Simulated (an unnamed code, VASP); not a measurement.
# Two plane-wave programs on PbSeO

File POSCAR:

```
PbSeO
1.0
    3.6665729088      0.0000000000      0.0000000000
   -1.8332864544      3.1753452839      0.0000000000
    0.0000000000      0.0000000000     29.5544452360
Pb O Se
1 1 1
Direct
    0.0000000000      0.0000000000      0.3142679248
    0.3333333333      0.6666666667      0.3448289655
    0.6666666667      0.3333333333      0.2544712645
```

The input INCAR.step1:

```
PREC = Accurate
ENCUT = 580
ISMEAR = -1
SIGMA = 0.02
LREAL = False
LASPH = True
NELM = 120
LDIPOL = True
IDIPOL = 3
DIPOL = 0.5 0.5 0.305
NBANDS = 20
GGA = PE
ALGO = Normal
EDIFF = 1E-5
LWAVE = True
LCHARG = False
GGA_COMPAT = False
NELMDL = -8
```

The input INCAR.step2:

```
PREC = Accurate
ENCUT = 580
EDIFF = 1E-6
ISMEAR = -1
SIGMA = 0.02
LREAL = False
LASPH = True
NELM = 120
ALGO = Normal
ISIF = 2
LWAVE = False
LCHARG = False
LDIPOL = True
IDIPOL = 3
DIPOL = 0.5 0.5 0.305
METAGGA = R2SCAN
LMIXTAU = True
NBANDS = 20
ISTART = 1
GGA_COMPAT = False
```

KPOINTS

```
Automatic mesh
0
Gamma
  12 12 1
```

Input for the unnamed code:

```yaml
crystal:
  lattice:
    - [3.6665729088, 0.0, 0.0]
    - [-1.8332864544, 3.1753452839, 0.0]
    - [0.0, 0.0, 29.554445236]
  atoms:
    - { symbol: Pb, position: [0.0, 0.0, 0.3142679248] }
    - { symbol: O, position: [0.3333333333, 0.6666666667, 0.3448289655] }
    - { symbol: Se, position: [0.6666666667, 0.3333333333, 0.2544712645] }
  periodic: [true, true, false]
kpoints:
  mp_grid: { grid: [12, 12, 1] }
  band_path:
    path:
      - [0.0, 0.0, 0.0]
      - [0.5, 0.0, 0.0]
      - [0.3333333333, 0.3333333333, 0.0]
      - [0.1, 0.0, 0.0]
    npoints: 1
hamiltonian:
  xc: r2scan
scf:
  occupations: { method: fermi_dirac, width: 0.02 }
  n_extra_bands: 4
output:
  forces: true
  stress: true
  eigenvalues: true
```

Alike in both runs: task single point; functional r2SCAN; k mesh 12 × 12 × 1; occupations fermi-dirac, width 0.02 eV; no spin polarisation.

|  | VASP | unnamed code |
| --- | --- | --- |
| version | VASP 6.6.1 | unnamed code |
| potentials or method | VASP PAW PBE potentials, release 64 (Pb_d, O, Se) | plane waves, PAW |
| plane-wave cutoff (eV) | 580 | 500 |
| valence electrons in the cell | 26 | 36 |

|  | VASP | unnamed code | unnamed code less VASP |
| --- | --- | --- | --- |
| rms of the force components (eV/Å) | 0.023 | 0.001 | -0.0211 |

VASP's potentials were made for PBE, not for r2SCAN. Atom by atom the forces differ by 0.022 eV/Å (rms over components). VASP's potentials hold 26 valence electrons a cell and the unnamed code's 36, so a difference there can come from the potentials and not from the codes.

Neither program's run includes spin-orbit coupling.

Cost of the runs:

|  | unnamed code | VASP |
| --- | --- | --- |
| wall time | 24 s | not given |
| run on | 2 threads | 1 core |
| processor | Arm Neoverse V1 | Intel Xeon Platinum 8375C (Ice Lake) |
| launch command | `dft run input.yaml --threads 2 --pin off --max-ram 2764MiB --backend cpu --events-out ev --progress --plain --runs-dir out` | `mpirun -np 1 vasp_std > vasp.out` |

Each time is that of a single run on a shared host, so it is rough. A time includes anything else that the run computed. The unnamed code was a development build. These times show the scale of the cost.
